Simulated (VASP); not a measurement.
## TeWSe: single point with PBEsol

TeWSe, a slab with vacuum:

```xyz
3
Lattice="3.4124 0.0000 0.0000 -1.7062 2.9552 0.0000 0.0000 0.0000 30.9364" Properties=species:S:1:pos:R:3 pbc="T T T"
W     0.0000    0.0000    9.1050
Se    0.0000    1.9701   10.7083
Te    1.7062    0.9851    7.1867
```

| Quantity | Value |
| --- | --- |
| Program | VASP 6.6.1 |
| Task | single point |
| Functional | PBEsol |
| Potentials or basis | VASP PAW PBE potentials, release 64 (W_sv, Se, Te) |
| Cutoff | 400 eV |
| k mesh | 6 × 6 × 1 |
| Occupations | fermi-dirac, width 0.02 eV |
| Spin | no spin polarisation |
| Dipole correction | yes |
| Further INCAR settings | ALGO = Normal; EDIFF = 1e-06; NBANDS = 20; NELMDL = -8 |

```
Largest force          : 0.057 eV/Å
Band gap on the k mesh : 0.12 eV (least direct gap 0.41 eV)
```

Forces on the atoms (eV/Å):
```
W    0.000  0.000  0.039
Se   0.000  0.000  0.019
Te   0.000  0.000 -0.057
```

Levels at points of the mesh, in eV from the valence-band top:
```tsv
k point	band 10	band 11	band 12	band 13	band 14	band 15	band 16	band 17
(0.00, 0.00, 0.00)	-3.39	-1.09	-0.84	-0.84	0.68	0.68	3.11	3.62
(0.50, 0.00, 0.00)	-3.68	-3.08	-2.08	-1.27	1.08	1.40	2.45	3.31
```

Run time: 63 s on 1 thread of Intel(R) Xeon(R) Platinum 8488C (Sapphire Rapids) (shared host), peak memory 0.34 GiB.

Caveat: the PAW data sets were made with another functional, which shifts forces and pressure a little; spin-orbit coupling is left out, which moves the levels of the heavy elements.
